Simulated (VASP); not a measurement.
Ir:

```
Ir
1.0
    12.23846    0.00000    0.00000
     0.00000    2.23343    0.00000
     0.00000    0.00000    7.19300
Ir
2
Direct
  0.25000 0.00000 0.16399
  0.75000 0.00000 0.83601
```

Base run:

* Program: VASP 6.6.1
* Functional: PBEsol
* Potentials or basis: VASP PAW PBE potentials, release 64 (Ir)
* Cutoff: 520 eV
* k mesh: 3 × 14 × 4
* Occupations: methfessel-paxton, width 0.1 eV
* Spin: no spin polarisation

Its results: band gap on the k mesh zero (bands 9 and 10 overlap by 3.48 eV); pressure 1.0 GPa.

Problem. The run is repeated on the same cell with these changes: functional from PBEsol to BLYP; further incar settings from ALGO = Normal; EDIFF = 1e-06; NBANDS = 16 to ALGO = Normal; EDIFF = 1e-07; NBANDS = 16. What comes out?

Solution. Band gap on the k mesh zero (bands 9 and 10 overlap by 3.48 eV); pressure 2.6 GPa.

Caveats: the PAW data sets were made with another functional, which shifts forces and pressure a little; spin-orbit coupling is left out, which moves the levels of the heavy elements; the stress differs along the axes, from -0 to 8 GPa (at least some runs).

Wall times with 2 atoms in the input: PBEsol single point, 2.5 min; BLYP single point, 5.5 min. They ran on one MPI rank of AMD EPYC 7R13 (Zen 3). Launch command: `mpirun -np 1 vasp_std > vasp.out`. This isn't a like-for-like benchmark. The hosts were shared, so the times are rough.
